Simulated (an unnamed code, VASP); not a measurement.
**Two plane-wave programs on WSe3**

```
W Se
1.0
     4.19625    0.00000    0.00000
     0.00000    4.19625    0.00000
     0.00000    0.00000    4.19625
W Se
1 3
Direct
  0.00000 0.00000 0.00000
  0.00000 0.50000 0.50000
  0.50000 0.00000 0.50000
  0.50000 0.50000 0.00000
```

Alike in both runs: functional PBE; k mesh 12 × 12 × 12; occupations gaussian, width 0.1 eV; no spin polarisation.

The unnamed code relaxed the structure, and its values are those at the end. VASP's run is a single point on that final structure, the one shown.

|  | VASP | unnamed code |
| --- | --- | --- |
| version | VASP 6.6.1 | unnamed code |
| potentials or method | VASP PAW PBE potentials, release 64 (W_sv, Se) | scalar-relativistic, plane waves, PAW |
| plane-wave cutoff (eV) | 520 | 420 |
| valence electrons in the cell | 32 | 62 |

```tsv
	VASP	unnamed code	unnamed code less VASP
gap on the k mesh at the Fermi level (eV)	none	none	-
pressure (GPa)	0.1	0.0	-0.11
```

A gap of «none» marks a metal or a gap that the smearing closes. VASP's potentials hold 32 valence electrons a cell and the unnamed code's 62, so a difference there can come from the potentials and not from the codes.

Neither program's run includes spin-orbit coupling.

Cost of the runs:

- unnamed code: 62 s of wall time on 1 thread of an Arm Neoverse V1, started by `dft run input.yaml --threads 1 --pin off --max-ram 2560MiB --backend cpu --events-out ev --progress --plain --runs-dir out`.

Each time is that of a single run on a shared host, so it is rough. The unnamed code's time covers its whole relaxation, of 4 steps. The unnamed code was a development build. These times show the scale of the cost.
